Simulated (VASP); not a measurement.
**Ta6SiN8 (a cell with a defect): single point with PBEsol**

The system is Ta6SiN8 (a cell with a defect).

```
Si N Ta
1.0
     0.00000    4.41573    4.41573
     4.41573    0.00000    4.41573
     4.41573    4.41573    0.00000
Si N Ta
1 8 6
Direct
  0.25998 0.26280 0.83217
  0.07541 0.07823 0.91558
  0.98368 0.98650 0.49533
  0.98699 0.49055 0.98802
  0.96032 0.50156 0.49869
  0.48773 0.98980 0.98802
  0.49875 0.96313 0.49869
  0.49061 0.49343 0.99431
  0.45106 0.45388 0.54009
  0.20304 0.74110 0.24562
  0.21517 0.77326 0.76224
  0.73829 0.20586 0.24562
  0.77045 0.21799 0.76224
  0.74901 0.75182 0.23497
  0.73864 0.74146 0.73922
```

| Property | Result |
| --- | --- |
| Program | VASP 6.6.1 |
| Task | single point |
| Functional | PBEsol |
| Potentials or basis | VASP PAW PBE potentials, release 64 (Si, N, Ta_pv) |
| Cutoff | 520 eV |
| k mesh | 4 × 4 × 4 |
| Occupations | methfessel-paxton, width 0.1 eV |
| Spin | no spin polarisation |

```json
{
 "Pressure": "-12.6 GPa",
 "Largest force": "0.214 eV/Å",
 "Band gap on the k mesh": "zero (bands 55 and 56 overlap by 0.28 eV)"
}
```

Forces in eV/Å, atoms in the order of the input:
```
Si  -0.005 -0.005  0.044
N   -0.033 -0.033 -0.208
N   -0.001 -0.001 -0.120
N    0.085 -0.101  0.022
N    0.091 -0.063  0.025
N   -0.101  0.085  0.022
N   -0.063  0.091  0.025
N   -0.010 -0.010  0.066
N   -0.004 -0.004  0.070
Ta   0.033 -0.039  0.000
Ta   0.037  0.007  0.027
Ta  -0.039  0.033  0.000
Ta   0.007  0.037  0.027
Ta   0.024  0.024  0.001
Ta  -0.020 -0.020  0.000
```

Stress tensor (GPa, compression positive):
```
-13.33   0.61   2.15
  0.61 -13.33   2.15
  2.15   2.15 -11.19
```

Levels at points of the mesh, in eV from the Fermi level:
| k point | band 51 | band 52 | band 53 | band 54 | band 55 | band 56 | band 57 | band 58 | band 59 | band 60 |
| --- | --- | --- | --- | --- | --- | --- | --- | --- | --- | --- |
| (0.00, 0.00, 0.00) | -2.49 | -2.42 | -2.21 | -1.62 | -0.67 | -0.09 | 0.34 | 1.87 | 2.17 | 2.34 |
| (0.50, 0.00, 0.00) | -1.75 | -1.63 | -1.43 | -1.29 | 0.05 | 0.14 | 0.18 | 0.84 | 1.14 | 1.28 |
| (0.00, 0.00, 0.50) | -1.73 | -1.52 | -1.24 | -1.21 | -0.42 | -0.23 | 0.38 | 1.06 | 1.27 | 1.35 |
| (0.50, 0.50, 0.50) | -1.55 | -1.47 | -1.41 | -1.16 | -0.05 | 0.12 | 0.43 | 0.67 | 1.35 | 1.41 |
| (0.50, 0.50, 0.00) | -2.94 | -1.26 | -0.94 | -0.60 | -0.36 | 0.77 | 1.07 | 1.41 | 1.41 | 1.84 |
| (0.00, 0.50, 0.50) | -2.18 | -1.73 | -1.41 | -0.77 | -0.55 | 0.28 | 0.83 | 0.97 | 1.34 | 1.52 |

It took 8.6 min on 1 thread of Oxide Virtual Turin-like Processor (shared host), peak memory 0.4 GiB.

Caveat: the PAW data sets were made with another functional, which shifts forces and pressure a little; spin-orbit coupling is left out, which moves the levels of the heavy elements.
